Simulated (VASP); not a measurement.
Runs of VASP 6.6.1 on AlGaN2. The structure is that of space group Pm (No. 6), or close to it. The cells are those of the table. 

| cell | gap on the mesh (eV) | pressure (GPa) | largest force (eV/Å) |
| --- | --- | --- | --- |
| a = 3.115, b = 3.115, c = 13.186 Å, angles 85.9, 90.0, 90.0°, 12 atoms | 2.77 | 26.5 | 45.52 |
| a = 3.115, b = 3.115, c = 13.212 Å, angles 84.6, 90.0, 90.0°, 12 atoms | (a) | 44.1 | 84.25 |
| a = 3.115, b = 3.115, c = 13.157 Å, angles 88.6, 90.0, 90.0°, 12 atoms | 3.02 | (b) | 5.24 |
| a = 3.115, b = 3.115, c = 13.168 Å, angles 87.3, 90.0, 90.0°, 12 atoms | 2.88 | (c) | 18.35 |

Alike in all rows: task single point; level LDA; potentials or basis VASP PAW LDA potentials, release 64 (Al, Ga_d, N); no spin polarisation; k mesh 7 × 7 × 2; cutoff (eV) 600; smearing gaussian 0.05 eV.

Estimate the missing entries.

(a) 2.76; (b) 3.4; (c) 11.9.

Caveats: forces of over 1 eV/Å act on the atoms, so gaps and moduli don't describe the material at rest; atoms lie so close that the PAW spheres overlap strongly, which falsifies energies and pressures (at least some runs); the stress differs along the axes, from 0 to 61 GPa (at least some runs); the stress differs along the axes, from 0 to 122 GPa (at least some runs); the cell stands under pressure (at least some runs); the stress differs along the axes, from 0 to 22 GPa (at least some runs).

A k mesh can miss the band edges, and the runs leave out spin-orbit coupling on Ga.

Time and hardware: 4 timed runs behind this (LDA single point; inputs of 12 atoms) needed 3.5 to 6.6 min of wall time each, on one MPI rank of virtual AMD Turin. Launch command: `mpirun -np 1 vasp_std > vasp.out`. The hosts were shared with other jobs, which can slow a run.
